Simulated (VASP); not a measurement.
Here is a VASP 6.6.1 calculation.

Contents of POSCAR:

```
Sb
1.0
    0.1733647600      2.3885337500      2.4958692300
    2.4173055400      0.0646925500      2.6045414300
    2.3204533900      2.4003538000      0.1615447000
Sb
1
Direct
    0.0000000000      0.0000000000      0.0000000000
```

The input INCAR.step1:

```
  ALGO = Normal
  EDIFF = 1E-5
  ENCUT = 520
  GGA = PE
  ISIF = 2
  ISMEAR = -1
  LASPH = T
  LCHARG = F
  LREAL = F
  LWAVE = T
  NBANDS = 8
  NELM = 60
  PREC = Accurate
  SIGMA = 0.05
```

File INCAR.step2:

```
  AEXX = 1.0
  AGGAC = 0.0
  ALDAC = 0.0
  ALGO = Normal
  EDIFF = 1E-6
  ENCUT = 520
  GGA = PE
  ISIF = 2
  ISMEAR = -1
  ISTART = 1
  LASPH = T
  LCHARG = F
  LHFCALC = T
  LREAL = F
  LWAVE = F
  NBANDS = 8
  NELM = 60
  PREC = Accurate
  PRECFOCK = Normal
  SIGMA = 0.05
```

Contents of KPOINTS:

```
k-points
0
Gamma
  5 5 5
```

Potentials or basis: VASP PAW PBE potentials, release 64 (Sb).

Launch:

```bash
$ cat potpaw_PBE.64/Sb/POTCAR > POTCAR
$ cp INCAR.step1 INCAR
$ mpirun -np 1 vasp_std > vasp.out
$ cp INCAR.step2 INCAR
$ mpirun -np 1 vasp_std > vasp.out
```

(1) Predict the band gap on the k mesh.

(2) Estimate the pressure.

## Answers

(1) zero (an odd number of electrons rules out a gap without spin polarisation).

(2) -25.7 GPa.

Caveat: the k points lie up to 0.48 Å⁻¹ apart, too coarse for converged energies and pressures of a metal; the PAW data sets were made with another functional, which shifts forces and pressure a little; spin-orbit coupling is left out, which moves the levels of the heavy elements; an odd number of electrons without spin polarisation forces a metal; a magnetic or distorted state may lie lower.

The HF single point behind this took 42 min of wall time on one MPI rank of Intel Xeon Platinum 8259CL (Skylake/Cascade Lake). The host was shared with other jobs, which can slow a run.
